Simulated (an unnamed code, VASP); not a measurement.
**One calculation of GaN, two programs**

```xyz
4
Lattice="3.1800 0.0000 0.0000 -1.5900 2.7540 0.0000 0.0000 0.0000 5.1660" Properties=species:S:1:pos:R:3 pbc="T T T"
Ga    0.1880    2.2352   -0.4254
Ga    1.4774    0.3020    3.0539
N    -0.2789    1.8616    1.9887
N     1.7935    1.1091    4.4233
```

Alike in both runs: task single point; functional PBE; k mesh 12 × 12 × 6; occupations gaussian, width 0.05 eV; no spin polarisation.

```csv
,VASP,unnamed code
version,VASP 6.6.1,unnamed code
potentials or method,"VASP PAW PBE potentials, release 64 (Ga_d, N), cutoff 520 eV","scalar-relativistic, plane waves, PAW"
valence electrons in the cell,36,36
```

The unnamed code gave:

- gap on the k mesh at the Fermi level (eV): none
- rms of the force components (eV/Å): 8.453

What did VASP give for the same quantities?

gap on the k mesh at the Fermi level (eV): none; rms of the force components (eV/Å): 8.673.

Atom by atom the forces differ by 0.311 eV/Å (rms over components). A gap of «none» marks a metal or a gap that the smearing closes. The functional is the same, so the differences come from potentials, cutoffs and numerics.

Cost of the runs:

|  | VASP | unnamed code |
| --- | --- | --- |
| wall time | not given | 22 s |
| run on | 1 core | 2 threads |
| processor | Intel Xeon 8259CL | AMD EPYC 7R43 (Zen 3) |
| launch command | `mpirun -np 1 vasp_std > vasp.out` | `dft run input.yaml --threads 2 --pin off --max-ram 5120MiB --backend cpu --events-out ev --progress --plain --runs-dir out` |

Each time is that of a single run on a host shared with other jobs, which can slow it. A time includes anything else that the run computed. The unnamed code was a development build. These times show the scale of the cost.
